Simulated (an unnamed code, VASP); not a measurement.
## TiN: VASP beside the unnamed code

```
CELL_PARAMETERS angstrom
0.00000 2.08644 2.08644
2.08644 0.00000 2.08644
2.08644 2.08644 0.00000
ATOMIC_POSITIONS crystal
Ti 0.00000 0.00000 0.00000
N 0.50000 0.50000 0.50000
```

Alike in both runs: functional LDA; k mesh 8 × 8 × 8; occupations gaussian, width 0.1 eV; no spin polarisation.

The unnamed code relaxed the structure, and its values are those at the end. VASP's run is a single point on that final structure, the one shown.

|  | VASP | unnamed code |
| --- | --- | --- |
| version | VASP 6.6.1 | unnamed code |
| potentials or method | VASP PAW LDA potentials, release 64 (Ti_sv, N), cutoff 600 eV | scalar-relativistic, plane waves, PAW |
| valence electrons in the cell | 17 | 17 |

VASP gave:

| Quantity | Value |
| --- | --- |
| gap on the k mesh at the Fermi level (eV) | none |
| pressure (GPa) | 0.9 |

Estimate the unnamed code's values.

gap on the k mesh at the Fermi level (eV): none; pressure (GPa): 0.0.

LDA's correlation is that of Perdew and Zunger in VASP and of Perdew and Wang (1992) in the unnamed code. A gap of «none» marks a metal or a gap that the smearing closes.

Cost of the runs:

- unnamed code: 1 s of wall time on 4 threads of an AMD EPYC 7R13 (Zen 3), started by `dft run input.yaml --threads 4 --pin off --max-ram 46080MiB --backend cpu --events-out ev --progress --plain --runs-dir out`.

Each time is that of a single run on a shared host, so it is rough. The unnamed code's time covers its whole relaxation, of 4 steps. The unnamed code was a development build.
